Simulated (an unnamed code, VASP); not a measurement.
Two plane-wave programs on TiH

Contents of INCAR:

```
ALGO = Normal
EDIFF = 1E-6
ENCUT = 520
ISIF = 2
ISMEAR = 0
LASPH = True
LCHARG = False
LREAL = False
LWAVE = False
NBANDS = 14
NELM = 60
PREC = Accurate
SIGMA = 0.15
```

File KPOINTS:

```
k-points
0
Gamma
  18 18 18
```

Contents of POSCAR:

```
TiH
1.0
    0.0000000000      2.0516219871      2.0516219871
    2.1952355262      0.0000000000      2.0516219871
    2.1952355262      2.0516219871      0.0000000000
Ti H
1 1
Direct
   -0.0001909149      0.0001909149      0.0001909149
    0.5090659976      0.4909340024      0.4909340024
```

Input for the unnamed code:

```yaml
crystal:
  lattice:
    - [0.0, 2.0516219871, 2.0516219871]
    - [2.1952355262, 0.0, 2.0516219871]
    - [2.1952355262, 2.0516219871, 0.0]
  atoms:
    - { symbol: Ti, position: [-0.0001909149, 0.0001909149, 0.0001909149] }
    - { symbol: H, position: [0.5090659976, 0.4909340024, 0.4909340024] }
basis:
  ecutwfc: 520.0
kpoints:
  mp_grid: { grid: [18, 18, 18] }
hamiltonian:
  xc: lda
scf:
  occupations: { method: gaussian, width: 0.15 }
output:
  forces: true
  stress: true
  eigenvalues: true
```

Change from the starting cell: mode 4 frozen in at -0.037 Å, normal strain along x +0.0700.

Alike in both runs: task single point; functional LDA; k mesh 18 × 18 × 18; occupations gaussian, width 0.15 eV; no spin polarisation.

```csv
,VASP,unnamed code
version,VASP 6.6.1,unnamed code
potentials or method,"VASP PAW LDA potentials, release 64 (Ti_sv, H)","scalar-relativistic, plane waves, PAW"
plane-wave cutoff (eV),520,520
valence electrons in the cell,13,13
```

The unnamed code gave:

| Item | Value |
| --- | --- |
| gap on the k mesh at the Fermi level (eV) | none |
| pressure (GPa) | -9.5 |
| traceless stress, the component that is largest in VASP (GPa) | 0.60 |
| rms of the force components (eV/Å) | 0.014 |

Problem. Which values does VASP return?

Solution. gap on the k mesh at the Fermi level (eV): none; pressure (GPa): -9.4; traceless stress, the component that is largest in VASP (GPa): 0.59; rms of the force components (eV/Å): 0.015.

LDA's correlation is that of Perdew and Zunger in VASP and of Perdew and Wang (1992) in the unnamed code. Atom by atom the forces differ by 0.000 eV/Å (rms over components). A gap of «none» marks a metal or a gap that the smearing closes.

Time and hardware:

|  | unnamed code | VASP |
| --- | --- | --- |
| wall time | 4.6 s | not given |
| run on | 1 thread | 1 core |
| processor | AMD EPYC 9R45 (Zen 5) | Intel Xeon 6975P-C (Granite Rapids) |
| launch command | `dft run input.yaml --threads 1 --pin off --max-ram 2048MiB --backend cpu --events-out ev --progress --plain --runs-dir out` | `mpirun -np 1 vasp_std > vasp.out` |

Each run was timed once on a shared host, so it is rough. A time includes anything else that the run computed. The unnamed code was a development build. These times show the scale of the cost.
